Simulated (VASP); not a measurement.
# Si (C2/m) in VASP: further runs

Runs on Si. Level: PBE. Tasks: single point.

All numbers are computed with VASP 6.6.1; they aren't measurements. Logs are shortened: lines on timing, memory, paths and dates and some standing lists are left out, and cuts for length are marked.

### 1 The cell of the first run

The structure is monoclinic, space group C2/m (No. 12). The conventional cell has a = 13.913 Å, b = 3.867 Å, c = 6.365 Å, α = 90.00°, β = 96.86°, γ = 90.00°. Within 3.1 Å of Si (site symmetry m) lie 4 Si at 2.35 to 2.39 Å. Si (site symmetry m) has 4 Si at 2.39 to 2.42 Å within 3.2 Å. Within 3.1 Å of Si (site symmetry m) lie 4 Si at 2.33 to 2.35 Å. Within 3.1 Å of Si (site symmetry m) lie 4 Si at 2.33 to 2.42 Å.

### 2 Single point, PBE

Contents of INCAR:

```
  PREC = Accurate
  ENCUT = 520
  EDIFF = 1E-6
  ISMEAR = 0
  SIGMA = 0.01
  LREAL = F
  LASPH = T
  NELM = 100
  ALGO = Normal
  ISIF = 2
  LWAVE = F
  LCHARG = F
  GGA = PE
  NBANDS = 26
```

Contents of KPOINTS:

```
regular mesh
0
Gamma
  10 10 6
```

Contents of POSCAR:

```
Si
1.0
    6.9566440635     -1.9335216858     -0.0049619774
    6.9566440635      1.9335216858     -0.0049619774
   -0.7559566346      0.0000000000      6.3198892699
Si
8
Direct
    0.0556626766      0.0556626766      0.8741223998
    0.9443373234      0.9443373234      0.1258776002
    0.5592316403      0.5592316403      0.6536355466
    0.4407683597      0.4407683597      0.3463644534
    0.2128941927      0.2128941927      0.0570665815
    0.7871058073      0.7871058073      0.9429334185
    0.7270271396      0.7270271396      0.5856010939
    0.2729728604      0.2729728604      0.4143989061
```

Potentials or basis: VASP PAW PBE potentials, release 64 (Si).

On the command line:

```sh
cat potpaw_PBE.64/Si/POTCAR > POTCAR
mpirun -np 1 vasp_std > vasp.out
```

OUTCAR:

```text
PREC = Accurate
   ENCUT = 520
   EDIFF = 1E-6
   ISMEAR = 0
   LREAL = F
   LASPH = T
   NELM = 100
   ISIF = 2
   GGA = PE

 ion  position               nearest neighbor table
   1  0.056  0.056  0.874-   5 2.35   2 2.36   3 2.39   3 2.39
   2  0.944  0.944  0.126-   6 2.35   1 2.36   4 2.39   4 2.39
   3  0.559  0.559  0.654-   1 2.39   1 2.39   4 2.40   7 2.42
   4  0.441  0.441  0.346-   2 2.39   2 2.39   3 2.40   8 2.42
   5  0.213  0.213  0.057-   8 2.33   6 2.35   6 2.35   1 2.35
   6  0.787  0.787  0.943-   7 2.33   5 2.35   5 2.35   2 2.35
   7  0.727  0.727  0.586-   6 2.33   8 2.35   8 2.35   3 2.42
   8  0.273  0.273  0.414-   5 2.33   7 2.35   7 2.35   4 2.42

  LATTYP: Found a base centered monoclinic cell.
 ALAT       =    13.9132916662
 B/A-ratio  =     0.2779387843
 C/A-ratio  =     0.4574719562
 COS(beta)  =    -0.1194770334

  Lattice vectors:

 A1 = (   6.9566440635,  -1.9335216858,  -0.0049619774)
 A2 = (   6.9566440635,   1.9335216858,  -0.0049619774)
 A3 = (  -0.7559566346,   0.0000000000,   6.3198892699)

Analysis of symmetry for initial positions (statically):
=====================================================================
 Subroutine PRICEL returns:
 Original cell was already a primitive cell.

 Routine SETGRP: Setting up the symmetry group for a
 base centered monoclinic supercell.

 Subroutine GETGRP returns: Found  4 space group operations
 (whereof  4 operations were pure point group operations)
 out of a pool of  4 trial point group operations.

The static configuration has the point symmetry C_2h.

Analysis of symmetry for dynamics (positions and initial velocities):
=====================================================================
 Subroutine PRICEL returns:
 Original cell was already a primitive cell.

 Routine SETGRP: Setting up the symmetry group for a
 base centered monoclinic supercell.

 Subroutine GETGRP returns: Found  4 space group operations
 (whereof  4 operations were pure point group operations)
 out of a pool of  4 trial point group operations.

The dynamic configuration has the point symmetry C_2h.

 Subroutine INISYM returns: Found  4 space group operations
 (whereof  4 operations are pure point group operations),
 and found     1 'primitive' translations

----------------------------------------------------------------------------------------

                                     Primitive cell

  volume of cell :     170.0009

  direct lattice vectors                    reciprocal lattice vectors
     6.956644063 -1.933521686 -0.004961977     0.071879869 -0.258595496  0.008597946
     6.956644063  1.933521686 -0.004961977     0.071879869  0.258595496  0.008597946
    -0.755956635  0.000000000  6.319889270     0.000112871  0.000000000  0.158244122

  length of vectors
     7.220348147  7.220348147  6.364940755     0.268537280  0.268537280  0.158244162

  position of ions in fractional coordinates (direct lattice)
     0.055662677  0.055662677  0.874122400
     0.944337323  0.944337323  0.125877600
     0.559231640  0.559231640  0.653635547
     0.440768360  0.440768360  0.346364453
     0.212894193  0.212894193  0.057066582
     0.787105807  0.787105807  0.942933418
     0.727027140  0.727027140  0.585601094
     0.272972860  0.272972860  0.414398906

  ion indices of the primitive-cell ions
   primitive index   ion index
                 1           1
                 2           2
                 3           3
                 4           4
                 5           5
                 6           6
                 7           7
                 8           8

----------------------------------------------------------------------------------------

 KPOINTS: regular mesh

Automatic generation of k-mesh.
 Grid dimensions read from file:
 generate k-points for:   10   10    6

 Generating k-lattice:

  Cartesian coordinates                     Fractional coordinates (reciprocal lattice)
     0.007187987 -0.025859550  0.000859795     0.100000000 -0.000000000  0.000000000
     0.007187987  0.025859550  0.000859795    -0.000000000  0.100000000  0.000000000
     0.000018812  0.000000000  0.026374020    -0.000000000 -0.000000000  0.166666667

  Length of vectors
     0.026853728  0.026853728  0.026374027

  Shift w.r.t. Gamma in fractional coordinates (k-lattice)
     0.000000000  0.000000000  0.000000000

 Subroutine IBZKPT returns following result:
 ===========================================

 Found    172 irreducible k-points:

 Following reciprocal coordinates:
            Coordinates               Weight
  0.000000  0.000000  0.000000      1.000000
  0.100000 -0.000000  0.000000      4.000000
  0.200000 -0.000000  0.000000      4.000000
  0.300000  0.000000  0.000000      4.000000
  0.400000  0.000000  0.000000      4.000000
  0.500000  0.000000 -0.000000      2.000000
[... 16 lines left out ...]
  0.300000  0.300000  0.000000      2.000000
  0.400000  0.300000  0.000000      4.000000
 [... further k-points ...]
   k-points           NKPTS =    172   k-points in BZ     NKDIM =    172   number of bands    NBANDS=     26
   number of dos      NEDOS =    301   number of ions     NIONS =      8
   total plane-waves  NPLWV = 139968
   dimension x,y,z NGX =    54 NGY =   54 NGZ =   48
   dimension x,y,z NGXF=   108 NGYF=  108 NGZF=   96
   ions per type =               8
   NGX,Y,Z   is equivalent  to a cutoff of  12.43, 12.43, 12.54 a.u.
   NGXF,Y,Z  is equivalent  to a cutoff of  24.87, 24.87, 25.07 a.u.
 SYSTEM =  unknown system
   PREC   = accura    normal or accurate (medium, high low for compatibility)
   ISTART =      0    job   : 0-new  1-cont  2-samecut
   ICHARG =      2    charge: 1-file 2-atom 10-const
   ISPIN  =      1    spin polarized calculation?
   LNONCOLLINEAR =      F non collinear calculations
   LSORBIT =      F    spin-orbit coupling
   LASPH  =      T    aspherical Exc in radial PAW
   ENCUT  =  520.0 eV  38.22 Ry    6.18 a.u.  13.43 13.43 11.83*2*pi/ulx,y,z
   NELM   =    100;   NELMIN=  2; NELMDL= -5     # of ELM steps
   EDIFF  = 0.1E-05   stopping-criterion for ELM
   LREAL  =      F    real-space projection
   EDIFFG = 0.1E-04   stopping-criterion for IOM
   NSW    =      0    number of steps for IOM
   IBRION =     -1    ionic relax: 0-MD 1-quasi-New 2-CG
   NFREE  =      0    steps in history (QN), initial steepest desc. (CG)
   ISIF   =      2    stress and relaxation
   ISYM   =      2    0-nonsym 1-usesym 2-fastsym
   POTIM  = 0.5000    time-step for ionic-motion
   TEBEG  =    0.0;   TEEND  =   0.0 temperature during run
   PSTRESS=    0.0 pullay stress
   NELECT =      32.0000    total number of electrons
   NUPDOWN=      -1.0000    fix difference up-down
   EMIN   =  10.00;   EMAX   =-10.00  energy-range for DOS
   EFERMI =   0.00;   METHOD = LEGACY
   ISMEAR =     0;   SIGMA  =   0.01  broadening in eV -4-tet -1-fermi 0-gaus
   EFERMI_NEDOS =   21; number of points for ismear=-14 and -15
   IALGO  =     38    algorithm
   IMIX   =      4    mixing-type and parameters
     AMIX     =   0.40;   BMIX     =  1.00
     AMIX_MAG =   1.60;   BMIX_MAG =  1.00
  volume/ion in A,a.u.               =      21.25       143.40
  Fermi-wavevector in a.u.,A,eV,Ry     =   0.938227  1.772991 11.976789  0.880269
  Thomas-Fermi vector in A             =   2.065417
   LORBIT       =      0    0 simple, 1 ext, 2 COOP (PROOUT), +10 PAW based schemes
   GGA     = PE    functional components
   LHFCALC =     F    Hartree Fock is set to
   AEXX    =    0.0000 exact exchange contribution
   IVDW    =     0    specifies the selected vdW correction
   LEPSILON=     F    determine dielectric tensor
   LRPA    =     F    only Hartree local field effects (RPA)
 non-spin polarized calculation
 Gauss-broadening in eV      SIGMA  =   0.01
  energy-cutoff  :      520.00
  volume of cell :      170.00
 maximum number of plane-waves:      4597
 NGX is ok and might be reduce to    54

 number of electron      31.9999999 magnetization

 Free energy of the ion-electron system (eV)
  ---------------------------------------------------
  ext. energy  EPLUGINS =         0.00000000
  ---------------------------------------------------
  free energy    TOTEN  =       -42.84548722 eV

  energy without entropy =      -42.84548722  energy(sigma->0) =      -42.84548722

 E-fermi :   5.5240     XC(G=0):  -9.0905

 val. band max:        5.4390580127   @ k =   0.0000   0.0000   0.0000
 cond. band min:       5.7285233829   @ k =   0.5000   0.5000   0.5000
 fundamental gap:      0.2894653701
 Fermi energy:         5.5240171870

 k-point     1 :       0.0000    0.0000    0.0000
  band No.  band energies     occupation
      1      -6.6299      2.00000
      2      -4.4196      2.00000
      3      -4.2009      2.00000
      4      -3.6528      2.00000
      5      -1.8208      2.00000
      6      -1.2911      2.00000
[... 18 lines left out ...]
     25       9.0044      0.00000
     26       9.0361      0.00000

 k-point     2 :       0.1000   -0.0000    0.0000
  band No.  band energies     occupation
      1      -6.5378      2.00000
      2      -4.4348      2.00000
      3      -4.0210      2.00000
      4      -3.5725      2.00000
      5      -1.9016      2.00000
      6      -1.2639      2.00000
[... 18 lines left out ...]
     25       9.1330      0.00000
     26       9.4269      0.00000

 k-point     3 :       0.2000   -0.0000    0.0000
  band No.  band energies     occupation
      1      -6.2637      2.00000
      2      -4.3468      2.00000
      3      -3.6360      2.00000
      4      -3.3385      2.00000
      5      -2.1704      2.00000
      6      -1.2632      2.00000
[... 18 lines left out ...]
     25       9.3506      0.00000
     26       9.5952      0.00000

 k-point     4 :       0.3000    0.0000    0.0000
  band No.  band energies     occupation
      1      -5.8147      2.00000
      2      -4.1090      2.00000
      3      -3.2991      2.00000
      4      -2.9201      2.00000
      5      -2.6242      2.00000
      6      -1.3917      2.00000
[... 18 lines left out ...]
     25       9.5501      0.00000
     26      10.3504      0.00000

 k-point     5 :       0.4000    0.0000    0.0000
  band No.  band energies     occupation
      1      -5.2066      2.00000
      2      -3.7478      2.00000
      3      -3.6900      2.00000
      4      -2.8946      2.00000
      5      -2.2401      2.00000
      6      -1.4016      2.00000
[... 18 lines left out ...]
     25      10.0784      0.00000
     26      10.5742      0.00000

 k-point     6 :       0.5000    0.0000   -0.0000
  band No.  band energies     occupation
      1      -4.4840      2.00000
      2      -4.4607      2.00000
      3      -3.3797      2.00000
      4      -3.1653      2.00000
      5      -1.6843      2.00000
      6      -1.1902      2.00000
[... 427 lines left out ...]
 k-point    21 :      -0.3000    0.2000    0.0000
  band No.  band energies     occupation
      1      -4.6103      2.00000
      2      -4.1991      2.00000
      3      -3.8067      2.00000
      4      -2.5717      2.00000
      5      -2.2025      2.00000
      6      -0.9327      2.00000
[... 18 lines left out ...]
     25      10.5809      0.00000
     26      10.6787      0.00000

 k-point    22 :      -0.2000    0.2000    0.0000
  band No.  band energies     occupation
      1      -5.2996      2.00000
      2      -3.4265      2.00000
      3      -3.3794      2.00000
      4      -3.0487      2.00000
      5      -2.8207      2.00000
      6      -1.4201      2.00000
[... 18 lines left out ...]
     25       9.8213      0.00000
     26      10.0905      0.00000

 k-point    23 :       0.3000    0.3000    0.0000
  band No.  band energies     occupation
      1      -6.4302      2.00000
      2      -5.3366      2.00000
      3      -3.6466      2.00000
      4      -3.1525      2.00000
      5      -2.4174      2.00000
      6      -1.0466      2.00000
[... 18 lines left out ...]
     25       8.8974      0.00000
     26       9.4873      0.00000

 k-point    24 :       0.4000    0.3000    0.0000
  band No.  band energies     occupation
      1      -6.2795      2.00000
      2      -5.3896      2.00000
      3      -3.5244      2.00000
      4      -2.9430      2.00000
      5      -2.5394      2.00000
      6      -1.0690      2.00000
[... 18 lines left out ...]
     25       8.9863      0.00000
     26       9.0545      0.00000

 [... further k-points ...]

------------------------ aborting loop because EDIFF is reached ----------------------------------------

  FORCE on cell =-STRESS in cart. coord.  units (eV):
  Direction    XX          YY          ZZ          XY          YZ          ZX
  --------------------------------------------------------------------------------------
  -------------------------------------------------------------------------------------
  Total       -0.0724791     -0.0797286     -0.0754782      0.0000000      0.0000000      0.0040536
  in kB       -0.6830805     -0.7514040     -0.7113464      0.0000000      0.0000000      0.0382037
  external PRESSURE =      -0.7152770 kB  Pullay stress =       0.0000000 kB

 VOLUME and BASIS-vectors are now :
 -----------------------------------------------------------------------------
  energy-cutoff  :      520.00
  volume of cell :      170.00
      direct lattice vectors                 reciprocal lattice vectors
     6.956644063 -1.933521686 -0.004961977     0.071879869 -0.258595496  0.008597946
     6.956644063  1.933521686 -0.004961977     0.071879869  0.258595496  0.008597946
    -0.755956635  0.000000000  6.319889270     0.000112871  0.000000000  0.158244122

 POSITION                                       TOTAL-FORCE (eV/Angst)
 -----------------------------------------------------------------------------------
      0.11365      0.00000      5.52380         0.002712      0.000000      0.002740
     13.04368      0.00000      0.78616        -0.002712      0.000000     -0.002740
      7.28663      0.00000      4.12535        -0.001059      0.000000     -0.001373
      5.87070      0.00000      2.18461         0.001059      0.000000      0.001373
      2.91892      0.00000      0.35854         0.004040      0.000000     -0.000757
     10.23841      0.00000      5.95142        -0.004040      0.000000      0.000757
      9.67265      0.00000      3.69372         0.003001      0.000000      0.002798
      3.48468      0.00000      2.61625        -0.003001      0.000000     -0.002798
 -----------------------------------------------------------------------------------
    total drift:                                0.000000      0.000000     -0.000000

  FREE ENERGIE OF THE ION-ELECTRON SYSTEM (eV)
  ---------------------------------------------------
  free  energy   TOTEN  =       -42.8454872177 eV

  energy  without entropy=      -42.8454872177  energy(sigma->0) =      -42.84548722
```

Wall time 19 min (1 thread of Intel Xeon Platinum 8259CL at 2.50GHz (Skylake/Cascade Lake), shared host); peak memory 0.7 GiB.

Results:

| Property | Result |
| --- | --- |
| Free energy | -42.8455 eV |
| Pressure | -0.1 GPa |
| Largest force | 0.004 eV/Å |
| Band gap on the k mesh | 0.29 eV (least direct gap 0.54 eV) |

Forces on the atoms (eV/Å):
```
Si   0.003  0.000  0.003
Si  -0.003  0.000 -0.003
Si  -0.001  0.000 -0.001
Si   0.001  0.000  0.001
Si   0.004  0.000 -0.001
Si  -0.004  0.000  0.001
Si   0.003  0.000  0.003
Si  -0.003  0.000 -0.003
```

A k mesh can miss the band edges.

### 3 Single point, PBE (21.89 Å³/atom)

This run uses another cell than the first one, of 21.89 Å³/atom.

Contents of INCAR:

```
SYSTEM = Si
ALGO = Normal
EDIFF = 1E-7
ENCUT = 520
GGA = PE
ISIF = 2
ISMEAR = 0
LASPH = .TRUE.
LCHARG = .TRUE.
LELF = .TRUE.
LREAL = .FALSE.
LVHAR = .TRUE.
LWAVE = .FALSE.
NBANDS = 26
NELM = 100
PREC = Accurate
SIGMA = 0.01
```

Contents of KPOINTS:

```
k-points
0
G
  10 10 6
  0 0 0
```

Contents of POSCAR:

```
Si
1.0
    7.0382234905     -1.9519296803     -0.0090035080
    7.0382234905      1.9519296803     -0.0090035080
   -0.7684547651      0.0000000000      6.3737971091
Si
8
Direct
    0.0562721027      0.0562721027      0.8751338252
    0.9437278973      0.9437278973      0.1248661748
    0.5596061561      0.5596061561      0.6540162324
    0.4403938439      0.4403938439      0.3459837676
    0.2133651064      0.2133651064      0.0569587414
    0.7866348936      0.7866348936      0.9430412586
    0.7270652138      0.7270652138      0.5857587959
    0.2729347862      0.2729347862      0.4142412041
```

Potentials or basis: VASP PAW PBE potentials, release 64 (Si).

On the command line:

```sh
cat potpaw_PBE.64/Si/POTCAR > POTCAR
mpirun -np 1 vasp_std > vasp.out
```

Wall time 25 min (1 thread of Intel Xeon Platinum 8259CL at 2.50GHz (Skylake/Cascade Lake), shared host); peak memory 0.72 GiB.

Results (log left out):

```
Free energy            : -42.8072 eV
Pressure               : -2.3 GPa
Largest force          : 0.005 eV/Å
Band gap on the k mesh : 0.34 eV (least direct gap 0.57 eV)
```

Forces in eV/Å, atoms in the order of the input:
```
Si   0.002  0.000 -0.002
Si  -0.002  0.000  0.002
Si   0.000  0.000  0.005
Si   0.000  0.000 -0.005
Si   0.002  0.000  0.004
Si  -0.002  0.000 -0.004
Si   0.001  0.000  0.000
Si  -0.001  0.000  0.000
```

Levels at points of the mesh, in eV from the valence-band top:
```
           k point  band 13  band 14  band 15  band 16  band 17  band 18  band 19  band 20
(0.00, 0.00, 0.00)    -0.85    -0.70    -0.35     0.00     0.57     1.55     1.59     1.76
(0.50, 0.00, 0.00)    -2.77    -2.65    -2.15    -1.81     0.90     1.54     1.91     2.63
(0.50, 0.50, 0.00)    -1.36    -1.07    -0.76    -0.39     0.45     1.21     2.08     2.25
(0.00, 0.00, 0.50)    -1.36    -1.23    -0.99    -0.94     0.92     1.26     1.85     2.44
(0.50, 0.00, 0.50)    -2.11    -1.88    -1.67    -1.39     0.99     1.31     1.60     1.76
(0.50, 0.50, 0.50)    -1.95    -1.44    -1.10    -0.76     0.34     1.14     1.39     2.34
```
